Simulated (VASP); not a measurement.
Wanted: the native input for a VASP 6.6.1 run.

```
Task                   : single point
Functional             : r2SCAN
Potentials or basis    : VASP PAW PBE potentials, release 64 (Sn_d, O)
Cutoff                 : 520 eV
k mesh                 : 8 × 8 × 8
Occupations            : gaussian, width 0.01 eV
Spin                   : no spin polarisation
Dipole correction      : no
Further INCAR settings : ALGO = Normal; EDIFF = 1e-06; NBANDS = 20
```

SnO2:

```
Sn O
1.0
     1.63046    0.94135    4.84027
    -1.63046    0.94135    4.84027
     0.00000   -1.88269    4.84027
Sn O
1 2
Direct
  0.50000 0.50000 0.50000
  0.23717 0.23717 0.23717
  0.76283 0.76283 0.76283
```

These files were run (other wordings do the same):

POSCAR

```
SnO2
1.0
    1.6304580917      0.9413454131      4.8402686981
   -1.6304580917      0.9413454131      4.8402686981
    0.0000000000     -1.8826908261      4.8402686981
Sn O
1 2
Direct
    0.5000000000      0.5000000000      0.5000000000
    0.2371700000      0.2371700000      0.2371700000
    0.7628300000      0.7628300000      0.7628300000
```

INCAR.step1

```
PREC = Accurate
ENCUT = 520
ISMEAR = 0
SIGMA = 0.01
LREAL = F
LASPH = T
NELM = 80
NBANDS = 20
GGA = PE
ALGO = Normal
EDIFF = 1E-4
LWAVE = T
LCHARG = F
```

INCAR.step2

```
PREC = Accurate
ENCUT = 520
EDIFF = 1E-6
ISMEAR = 0
SIGMA = 0.01
LREAL = F
LASPH = T
NELM = 80
ALGO = Normal
ISIF = 2
LWAVE = F
LCHARG = F
METAGGA = R2SCAN
LMIXTAU = T
NBANDS = 20
ISTART = 1
```

KPOINTS

```
Automatic mesh
0
Gamma
  8 8 8
```

Potentials or basis: VASP PAW PBE potentials, release 64 (Sn_d, O).

The run is started by

```bash
$ cat potpaw_PBE.64/Sn_d/POTCAR potpaw_PBE.64/O/POTCAR > POTCAR
$ cp INCAR.step1 INCAR
$ mpirun -np 1 vasp_std > vasp.out
$ cp INCAR.step2 INCAR
$ mpirun -np 1 vasp_std > vasp.out
```

Results of the run:

| Quantity | Value |
| --- | --- |
| Pressure | -9.5 GPa |
| Largest force | 0.802 eV/Å |
| Band gap on the k mesh | 2.26 eV (least direct gap 2.35 eV) |

Caveat: the cell stands under tension; the PAW data sets were made with another functional, which shifts forces and pressure a little; spin-orbit coupling is left out, which moves the levels of the heavy elements.

Run time: 6.9 min on 1 thread of Intel(R) Xeon(R) Platinum 8559C (Emerald Rapids), with other jobs on the host, peak memory 0.28 GiB.
